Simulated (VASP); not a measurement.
A run of VASP 6.6.1 is set up as follows.

POSCAR

```
V
1.0
   -1.5143500000      1.5143500000      1.5143500000
    1.5143500000     -1.5143500000      1.5143500000
    1.5143500000      1.5143500000     -1.5143500000
V
1
Direct
    0.0000000000      0.0000000000      0.0000000000
```

INCAR.step1

```
SYSTEM = V
ALGO = Normal ; EDIFF = 1E-5
ENCUT = 400 ; GGA = PE
GGA_COMPAT = .FALSE. ; ISIF = 2
ISMEAR = -1 ; ISPIN = 2
LASPH = .TRUE. ; LMAXMIX = 4
LORBIT = 11 ; LREAL = .FALSE.
LWAVE = .TRUE. ; MAGMOM = 2
NBANDS = 16 ; NELM = 200
PREC = Accurate ; SIGMA = 0.05
```

The input INCAR.step2:

```
SYSTEM = V
AEXX = 0.2 ; AGGAC = 0.81
AGGAX = 0.72 ; ALDAC = 0.19
ALGO = Normal ; EDIFF = 1E-6
ENCUT = 400 ; GGA = B3
GGA_COMPAT = .FALSE. ; ISIF = 2
ISMEAR = -1 ; ISPIN = 2
ISTART = 1 ; LASPH = .TRUE.
LCHARG = .TRUE. ; LELF = .TRUE.
LHFCALC = .TRUE. ; LMAXMIX = 4
LORBIT = 11 ; LREAL = .FALSE.
LVHAR = .TRUE. ; LWAVE = .FALSE.
MAGMOM = 2 ; NBANDS = 16
NELM = 200 ; PREC = Accurate
PRECFOCK = Normal ; SIGMA = 0.05
```

File KPOINTS:

```
k-points
0
G
  6 6 6
  0 0 0
```

Potentials or basis: VASP PAW PBE potentials, release 64 (V_sv).

Launch:

```bash
$ cat potpaw_PBE.64/V_sv/POTCAR > POTCAR
$ cp INCAR.step1 INCAR
$ mpirun -np 1 vasp_std > vasp.out
$ cp INCAR.step2 INCAR
$ mpirun -np 1 vasp_std > vasp.out
```

(1) Estimate the site moments.

(2) Estimate the net moment.

(3) Predict the pressure.

## Answers

(1) V +0.64 μB.

(2) 0.78 μB per cell.

(3) -5.8 GPa.

Caveat: the k points lie up to 0.49 Å⁻¹ apart; the PAW data sets were made with another functional, which shifts forces and pressure a little.

Timing: the B3LYP single point behind this took 26 min (wall time) on one MPI rank of Intel Xeon 8259CL. The host was shared, so the time is rough.
